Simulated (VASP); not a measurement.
# H20CO12 in VASP: a series of runs, part 2 of 2

VASP 6.6.1. Earlier steps stand in the parts before.

### Step 4. Single point, PBE

The input, INCAR:

```
SYSTEM = H20CO12
PREC = Accurate ; ENCUT = 520
EDIFF = 1E-6 ; ISMEAR = -1
SIGMA = 0.02 ; LREAL = Auto
LASPH = .True. ; NELM = 80
ALGO = Normal ; ISIF = 2
LWAVE = .False. ; LCHARG = .True.
GGA = PE ; LELF = .True.
LVHAR = .True. ; NBANDS = 70
```

The input, KPOINTS:

```
regular mesh
0
Gamma
  1 1 1
  0 0 0
```

The input, POSCAR:

```
H20CO12
1.0
    7.1530900000      0.0000000000      0.0000000000
    0.0000000000      7.1530900000      0.0000000000
    0.0000000000      0.0000000000      7.1530900000
O H C
12 20 1
Direct
    0.2953828346      0.1317891988      0.4845877795
    0.9329534509      0.6078631752      0.0189708224
    0.7970401603      0.4761019364      0.3604875655
    0.9877968822      0.9568452235      0.3467172928
    0.4032523008      0.4084388705      0.2446215552
    0.3913134044      0.5628616444      0.7517031101
    0.2870647510      0.1379403866      1.0059988061
    0.2946139361      0.7512417710      0.0857112101
    0.7610836715      0.7807674725      0.5883191740
    0.0023066954      0.3779066110      0.6851864020
    0.8369949211      0.0830829753      0.9304090959
    0.5947220013      0.1909384616      0.7451744631
    0.4259977157      0.1047938723      0.5123100646
    0.3149408158      0.2499199647      0.3933964203
    0.9589142594      0.5293796108     -0.0818107979
    0.9146956071      0.5458200582      0.1473908479
    0.6895481533      0.4436124808      0.2862818726
    0.7522483290      0.5773029558      0.4406347467
    1.1140220520      0.9856998863      0.3905025660
    1.0020005340      0.9404047761      0.2177660284
    0.3416705228      0.3201693254      0.1605040619
    0.3484508094      0.5284010127      0.2338150366
    0.3127180002      0.4956179777      0.6695288330
    0.5062846965      0.5781417541      0.6807407708
    0.3083422689      0.0048370704      1.0366988253
    0.3607252250      0.1741904548      0.8950677260
    0.3233148192      0.6975307175     -0.0397590412
    0.1514170799      0.7302158927      0.0854595706
    0.8666045024      0.8605931143      0.5181956329
    0.7755529429      0.7781532177      0.7279651172
   -0.0543960722      0.4087464299      0.5606667888
    0.0793083828      0.2663184722      0.6692911735
    0.7154949819      0.1325301373      0.8389521172
```

Potentials or basis: VASP PAW PBE potentials, release 64 (O, H, C).

The run is started by

```bash
> cat potpaw_PBE.64/O/POTCAR potpaw_PBE.64/H/POTCAR potpaw_PBE.64/C/POTCAR > POTCAR
> mpirun -np 1 vasp_gam > vasp.out
```

OUTCAR:

```text
SYSTEM = H20CO12
   PREC = Accurate
   ENCUT = 520
   EDIFF = 1E-6
   ISMEAR = -1
   LREAL = Auto
   LASPH = .True.
   NELM = 80
   ISIF = 2
   GGA = PE

 ion  position               nearest neighbor table
   1  0.295  0.132  0.485-  13 0.97  14 1.08
   2  0.933  0.608  0.019-  15 0.93  16 1.03
   3  0.797  0.476  0.360-  17 0.96  18 0.98
   4  0.988  0.957  0.347-  20 0.94  19 0.98
   5  0.403  0.408  0.245-  22 0.95  21 0.98
   6  0.391  0.563  0.752-  23 0.94  24 0.97
   7  0.287  0.138  0.006-  26 0.99  25 0.99
   8  0.295  0.751  0.086-  27 1.00  28 1.04
   9  0.761  0.781  0.588-  30 1.00  29 1.07
[... 323 lines left out ...]
  Total        2.8596558      2.0788614     -0.1791786     -3.2292531      4.1596080      4.3500411
  in kB       12.5182402      9.1002860     -0.7843606    -14.1361647     18.2088250     19.0424524
  external PRESSURE =       6.9447219 kB  Pullay stress =       0.0000000 kB

 VOLUME and BASIS-vectors are now :
 -----------------------------------------------------------------------------
  energy-cutoff  :      520.00
  volume of cell :      366.00
      direct lattice vectors                 reciprocal lattice vectors
     7.153090000  0.000000000  0.000000000     0.139799723  0.000000000  0.000000000
     0.000000000  7.153090000  0.000000000     0.000000000  0.139799723  0.000000000
     0.000000000  0.000000000  7.153090000     0.000000000  0.000000000  0.139799723

 POSITION                                       TOTAL-FORCE (eV/Angst)
 -----------------------------------------------------------------------------------
      2.11290      0.94270      3.46630         0.276148      1.920597     -1.395760
      6.67350      4.34810      0.13570        -0.515428      1.930715      3.277001
      5.70130      3.40560      2.57860         0.743659     -0.111771     -0.079543
      7.06580      6.84440      2.48010        -0.318612      0.085886      2.058330
      2.88450      2.92160      1.74980         1.096081     -1.514243      1.270357
      2.79910      4.02620      5.37700         1.069843      0.804104      0.754814
[... 25 lines left out ...]
      0.56730      1.90500      4.78750        -0.012130      0.019690     -0.240497
      5.11800      0.94800      6.00110        -1.120813      1.088265     -1.303036
 -----------------------------------------------------------------------------------
    total drift:                               -0.007616     -0.000622      0.007328

  FREE ENERGIE OF THE ION-ELECTRON SYSTEM (eV)
  ---------------------------------------------------
  free  energy   TOTEN  =      -168.3840429880 eV

  energy  without entropy=     -168.3840429880  energy(sigma->0) =     -168.38404299
```

Wall time 31 s (1 thread of Intel Xeon 6975P-C (Granite Rapids), shared host); peak memory 0.36 GiB.

Results:

| Property | Result |
| --- | --- |
| Free energy | -168.3840 eV |
| Pressure | 0.7 GPa |
| Largest force | 3.838 eV/Å |
| Band gap on the k mesh | 4.77 eV |

Forces on the atoms (eV/Å):
```
O    0.276  1.921 -1.396
O   -0.515  1.931  3.277
O    0.744 -0.112 -0.080
O   -0.319  0.086  2.058
O    1.096 -1.514  1.270
O    1.070  0.804  0.755
O    0.107  0.648 -0.264
O   -1.684 -0.086 -0.374
O    0.947  0.835  0.393
O   -0.182  0.398 -0.478
O    2.081 -1.259  1.863
O   -0.723  0.140 -0.483
H   -0.091 -0.292  0.186
H   -0.235 -1.620  1.487
H    0.580 -2.091 -1.616
H   -0.051  0.258 -1.608
H   -0.879 -0.536 -0.290
H    0.148  0.787  0.340
H    0.534  0.431  0.347
H   -0.248 -0.295 -2.048
H   -0.173 -0.391 -1.051
H   -0.758  1.720 -0.593
H   -1.336 -0.774 -0.781
H    0.119  0.201  0.116
H    0.111 -0.134 -0.197
H   -0.358 -0.502  0.536
H    0.237  0.011  0.279
H    1.383 -0.048 -0.164
H   -1.486 -1.211  0.874
H    0.416  0.116 -1.460
H    0.326 -0.531  0.644
H   -0.012  0.020 -0.240
C   -1.121  1.088 -1.303
```

Stress tensor (GPa, compression positive):
```
 1.25 -1.41  1.90
-1.41  0.91  1.82
 1.90  1.82 -0.08
```

Levels at points of the mesh, in eV from the valence-band top:
```tsv
k point	band 46	band 47	band 48	band 49	band 50	band 51
(0.00, 0.00, 0.00)	-0.19	-0.11	0.00	4.77	6.45	6.49
```

Caveat: the k points lie up to 0.88 Å⁻¹ apart; the atoms stand as in a frame of molecular dynamics.

### Step 5. Summary

| cell | gap on the mesh (eV) | pressure (GPa) | largest force (eV/Å) |
| --- | --- | --- | --- |
| as given, atomic positions A | 3.76 | 0.8 | 3.54 |
| as given, atomic positions B | 3.95 | -1.1 | 2.41 |
| as given, atomic positions C | 4.77 | 0.7 | 3.84 |

Alike in all rows: task single point; level PBE; potentials or basis VASP PAW PBE potentials, release 64 (O, H, C); no spin polarisation; k mesh 1 × 1 × 1; cutoff (eV) 520; smearing fermi-dirac 0.02 eV.

Caveats: all runs use coarse meshes; the atoms stand as in a frame of molecular dynamics.

Total energies depend on the potentials used, so only differences within one code and one set of settings carry meaning.
